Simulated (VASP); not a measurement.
# Pt (Fm-3m) in VASP: notebook, part 2 of 2

VASP 6.6.1. Earlier steps stand in the parts before.

### 4 Relaxation of cell and atoms, PBE

INCAR reads:

```
PREC = Accurate
ENCUT = 500
EDIFF = 1E-7
ISMEAR = 0
SIGMA = 0.1
LREAL = False
LASPH = True
NELM = 120
ALGO = Normal
ISIF = 3
LWAVE = False
LCHARG = False
GGA = PE
IBRION = 2
NSW = 100
EDIFFG = -0.002
GGA_COMPAT = False
NELMIN = 4
```

KPOINTS reads:

```
Automatic mesh
0
Gamma
  18 18 18
```

POSCAR reads:

```
Pt
1.0
    0.0000000000      1.9836070078      1.9836070078
    1.9836070078      0.0000000000      1.9836070078
    1.9836070078      1.9836070078      0.0000000000
Pt
1
Direct
    0.0000000000      0.0000000000      0.0000000000
```

Potentials or basis: VASP PAW PBE potentials, release 64 (Pt).

The run is started by

```console
$ cat potpaw_PBE.64/Pt/POTCAR > POTCAR
$ mpirun -np 1 vasp_std > vasp.out
```

OUTCAR:

```text
PREC = Accurate
   ENCUT = 500
   EDIFF = 1E-7
   ISMEAR = 0
   LREAL = False
   LASPH = True
   NELM = 120
   ISIF = 3
   GGA = PE
   IBRION = 2
   NSW = 100
   EDIFFG = -0.002
   NELMIN = 4

 ion  position               nearest neighbor table
   1  0.000  0.000  0.000-

  LATTYP: Found a face centered cubic cell.
 ALAT       =     3.9672140156

  Lattice vectors:

 A1 = (   0.0000000000,   1.9836070078,   1.9836070078)
 A2 = (   1.9836070078,   0.0000000000,   1.9836070078)
 A3 = (   1.9836070078,   1.9836070078,   0.0000000000)

Analysis of symmetry for initial positions (statically):
=====================================================================
 Subroutine PRICEL returns:
 Original cell was already a primitive cell.

 Routine SETGRP: Setting up the symmetry group for a
 face centered cubic supercell.

 Subroutine GETGRP returns: Found 48 space group operations
 (whereof 48 operations were pure point group operations)
 out of a pool of 48 trial point group operations.

The static configuration has the point symmetry O_h .

Analysis of symmetry for dynamics (positions and initial velocities):
=====================================================================
 Subroutine PRICEL returns:
 Original cell was already a primitive cell.

 Routine SETGRP: Setting up the symmetry group for a
 face centered cubic supercell.

 Subroutine GETGRP returns: Found 48 space group operations
 (whereof 48 operations were pure point group operations)
 out of a pool of 48 trial point group operations.

The dynamic configuration has the point symmetry O_h .

 Subroutine INISYM returns: Found 48 space group operations
 (whereof 48 operations are pure point group operations),
 and found     1 'primitive' translations

----------------------------------------------------------------------------------------

                                     Primitive cell

  volume of cell :      15.6098

  direct lattice vectors                    reciprocal lattice vectors
     0.000000000  1.983607008  1.983607008    -0.252066058  0.252066058  0.252066058
     1.983607008  0.000000000  1.983607008     0.252066058 -0.252066058  0.252066058
     1.983607008  1.983607008  0.000000000     0.252066058  0.252066058 -0.252066058

  length of vectors
     2.805243933  2.805243933  2.805243933     0.436591220  0.436591220  0.436591220

  position of ions in fractional coordinates (direct lattice)
     0.000000000  0.000000000  0.000000000

  ion indices of the primitive-cell ions
   primitive index   ion index
                 1           1

----------------------------------------------------------------------------------------

 KPOINTS: Automatic mesh

Automatic generation of k-mesh.
 Grid dimensions read from file:
 generate k-points for:   18   18   18

 Generating k-lattice:

  Cartesian coordinates                     Fractional coordinates (reciprocal lattice)
[... 44 lines left out ...]
   total plane-waves  NPLWV =   8000
   dimension x,y,z NGX =    20 NGY =   20 NGZ =   20
   dimension x,y,z NGXF=    40 NGYF=   40 NGZF=   40
   ions per type =               1
   NGX,Y,Z   is equivalent  to a cutoff of  11.85, 11.85, 11.85 a.u.
   NGXF,Y,Z  is equivalent  to a cutoff of  23.71, 23.71, 23.71 a.u.
 SYSTEM =  unknown system
   PREC   = accura    normal or accurate (medium, high low for compatibility)
   ISTART =      0    job   : 0-new  1-cont  2-samecut
   ICHARG =      2    charge: 1-file 2-atom 10-const
   ISPIN  =      1    spin polarized calculation?
   LNONCOLLINEAR =      F non collinear calculations
   LSORBIT =      F    spin-orbit coupling
   LASPH  =      T    aspherical Exc in radial PAW
   ENCUT  =  500.0 eV  36.75 Ry    6.06 a.u.   5.11  5.11  5.11*2*pi/ulx,y,z
   NELM   =    120;   NELMIN=  4; NELMDL= -5     # of ELM steps
   EDIFF  = 0.1E-06   stopping-criterion for ELM
   LREAL  =      F    real-space projection
   EDIFFG = -.2E-02   stopping-criterion for IOM
   NSW    =    100    number of steps for IOM
   IBRION =      2    ionic relax: 0-MD 1-quasi-New 2-CG
   NFREE  =      1    steps in history (QN), initial steepest desc. (CG)
   ISIF   =      3    stress and relaxation
   ISYM   =      2    0-nonsym 1-usesym 2-fastsym
   POTIM  = 0.5000    time-step for ionic-motion
   TEBEG  =    0.0;   TEEND  =   0.0 temperature during run
   PSTRESS=    0.0 pullay stress
   NELECT =      10.0000    total number of electrons
   NUPDOWN=      -1.0000    fix difference up-down
   EMIN   =  10.00;   EMAX   =-10.00  energy-range for DOS
   EFERMI =   0.00;   METHOD = LEGACY
   ISMEAR =     0;   SIGMA  =   0.10  broadening in eV -4-tet -1-fermi 0-gaus
   EFERMI_NEDOS =   21; number of points for ismear=-14 and -15
   IALGO  =     38    algorithm
   IMIX   =      4    mixing-type and parameters
     AMIX     =   0.40;   BMIX     =  1.00
     AMIX_MAG =   1.60;   BMIX_MAG =  1.00
  volume/ion in A,a.u.               =      15.61       105.34
  Fermi-wavevector in a.u.,A,eV,Ry     =   1.411267  2.666908 27.098379  1.991675
  Thomas-Fermi vector in A             =   2.533136
   LORBIT       =      0    0 simple, 1 ext, 2 COOP (PROOUT), +10 PAW based schemes
   GGA     = PE    functional components
   LHFCALC =     F    Hartree Fock is set to
   AEXX    =    0.0000 exact exchange contribution
   IVDW    =     0    specifies the selected vdW correction
   LEPSILON=     F    determine dielectric tensor
   LRPA    =     F    only Hartree local field effects (RPA)
 conjugate gradient relaxation of ions
 non-spin polarized calculation
 Gauss-broadening in eV      SIGMA  =   0.10
  energy-cutoff  :      500.00
  volume of cell :       15.61
 maximum number of plane-waves:       411
   NGX = 11   NGY = 11   NGZ = 11

--------------------------------------- Ionic step        1  -------------------------------------------

 number of electron      10.0000002 magnetization

 Free energy of the ion-electron system (eV)
  ---------------------------------------------------
  ext. energy  EPLUGINS =         0.00000000
  ---------------------------------------------------
  free energy    TOTEN  =        -6.09998211 eV

  energy without entropy =       -6.08874363  energy(sigma->0) =       -6.09436287

------------------------ aborting loop because EDIFF is reached ----------------------------------------

  FORCE on cell =-STRESS in cart. coord.  units (eV):
  Direction    XX          YY          ZZ          XY          YZ          ZX
  --------------------------------------------------------------------------------------
  -------------------------------------------------------------------------------------
  Total        0.0064340      0.0064340      0.0064340     -0.0000000      0.0000000      0.0000000
  in kB        0.6603838      0.6603838      0.6603838     -0.0000000      0.0000000      0.0000000
  external PRESSURE =       0.6603838 kB  Pullay stress =       0.0000000 kB
[... 57 lines left out ...]
--------------------------------------- Ionic step        3  -------------------------------------------

 number of electron      10.0000002 magnetization

 Free energy of the ion-electron system (eV)
  ---------------------------------------------------
  ext. energy  EPLUGINS =         0.00000000
  ---------------------------------------------------
  free energy    TOTEN  =        -6.09998265 eV

  energy without entropy =       -6.08874069  energy(sigma->0) =       -6.09436167

 E-fermi :  10.6103     XC(G=0): -13.2834

 val. band max:       10.6100579305   @ k =  -0.3333   0.3889   0.1111
 cond. band min:      10.6211741333   @ k =   0.4444   0.1111   0.0000
 fundamental gap:      0.0111162028
 Fermi energy:        10.6103041590

 k-point     1 :       0.0000    0.0000    0.0000
  band No.  band energies     occupation
      1       0.7786      2.00000
      2       7.0288      2.00000
      3       7.0288      2.00000
      4       7.0288      2.00000
      5       9.0632      2.00000
      6       9.0632      2.00000
      7      25.3413      0.00000
      8      30.1117      0.00000
      9      30.1117      0.00000
[... 265 lines left out ...]
 k-point    24 :      -0.2222    0.0556    0.0000
  band No.  band energies     occupation
      1       2.7685      2.00000
      2       6.5666      2.00000
      3       7.4023      2.00000
      4       7.4659      2.00000
      5       8.8870      2.00000
      6       9.5276      2.00000
      7      24.1009      0.00000
      8      27.0825      0.00000
      9      31.3130      0.00000

 [... further k-points ...]

------------------------ aborting loop because EDIFF is reached ----------------------------------------

  FORCE on cell =-STRESS in cart. coord.  units (eV):
  Direction    XX          YY          ZZ          XY          YZ          ZX
  --------------------------------------------------------------------------------------
  -------------------------------------------------------------------------------------
  Total        0.0011100      0.0011100      0.0011100     -0.0000000      0.0000000     -0.0000000
  in kB        0.1139072      0.1139072      0.1139072     -0.0000000      0.0000000     -0.0000000
  external PRESSURE =       0.1139072 kB  Pullay stress =       0.0000000 kB
[... 16 lines left out ...]
  FREE ENERGIE OF THE ION-ELECTRON SYSTEM (eV)
  ---------------------------------------------------
  free  energy   TOTEN  =        -6.0999826463 eV

  energy  without entropy=       -6.0887406864  energy(sigma->0) =       -6.09436167

 reached required accuracy - stopping structural energy minimisation
```

Wall time 28 s (1 thread of Intel Xeon 8259CL, shared host); peak memory 0.15 GiB.

Results:

- Free energy: -6.1000 eV
- Relaxed volume: 15.61 Å³/atom
- Relaxed cell: a = 2.805 Å, b = 2.805 Å, c = 2.805 Å, α = 60.00°, β = 60.00°, γ = 60.00°
- Space group after relaxing (to 0.1 Å): Fm-3m (No. 225)
- Energy gained by relaxing: 0.0 meV/atom
- Ionic steps: 3
- Pressure after relaxing: 0.0 GPa
- Band gap on the k mesh: zero (bands 5 and 6 overlap by 2.10 eV)

Final structure:
```
Pt
1.0
     0.00000    1.98374    1.98374
     1.98374    0.00000    1.98374
     1.98374    1.98374    0.00000
Pt
1
Direct
  0.00000 0.00000 0.00000
```

Caveat: spin-orbit coupling is left out, which moves the levels of the heavy elements.

### 5 Single point, PBE

This run uses another cell than the first one, of 15.64 Å³/atom.

INCAR reads:

```
SYSTEM = Pt
  PREC = Accurate
  ENCUT = 500
  EDIFF = 1E-6
  ISMEAR = 0
  SIGMA = 0.1
  LREAL = .False.
  LASPH = .True.
  NELM = 120
  ALGO = Normal
  ISIF = 2
  LWAVE = .False.
  LCHARG = .True.
  GGA = PE
  LELF = .True.
  LVHAR = .True.
  NBANDS = 11
  GGA_COMPAT = .False.
```

KPOINTS reads:

```
regular mesh
0
Gamma
  18 18 18
  0 0 0
```

POSCAR reads:

```
Pt
1.0
    0.0000000000      1.9849662351      1.9849662351
    1.9849662351      0.0000000000      1.9849662351
    1.9849662351      1.9849662351      0.0000000000
Pt
1
Direct
    0.0000000000      0.0000000000      0.0000000000
```

The run is started by

```console
$ cat potpaw_PBE.64/Pt/POTCAR > POTCAR
$ mpirun -np 1 vasp_std > vasp.out
```

Wall time 20 s (1 thread of Intel Xeon 8481C, shared host); peak memory 0.15 GiB.

The run converged. Its results:

```
Free energy            : -6.1000 eV
Pressure               : -0.4 GPa
Band gap on the k mesh : zero (bands 5 and 6 overlap by 2.09 eV)
```

Levels at points of the mesh, in eV from the Fermi level:
```
           k point  band 3  band 4  band 5  band 6  band 7  band 8
(0.00, 0.00, 0.00)   -3.57   -3.57   -1.54   -1.54   14.74   19.50
(0.50, 0.00, 0.00)   -3.63   -0.32    0.03    0.03    5.57   14.29
(0.50, 0.50, 0.00)    0.00    0.45    0.45    1.85    8.49   11.28
```

Caveat: spin-orbit coupling is left out, which moves the levels of the heavy elements.

### 6 Overview

```tsv
task	cell	k mesh	gap on the mesh (eV)	pressure (GPa)
single point	a = 2.805 Å, angles 60.0°, 1 atom	8 × 8 × 8	none	-0.6
single point	a = 2.807 Å, angles 60.0°, 1 atom	18 × 18 × 18	none	-0.4
relaxation of cell and atoms	relaxed from a = 2.805 Å, angles 60.0°, 1 atom	18 × 18 × 18	none	0.0
```

Alike in all rows: level PBE; potentials or basis VASP PAW PBE potentials, release 64 (Pt); no spin polarisation; cutoff (eV) 500; smearing gaussian 0.1 eV.

Caveats: spin-orbit coupling is left out, which moves the levels of the heavy elements.

Absolute energies hang on the potentials; compare differences alone.

The gap in the log of VASP goes by the Fermi energy; the results here count the filled bands.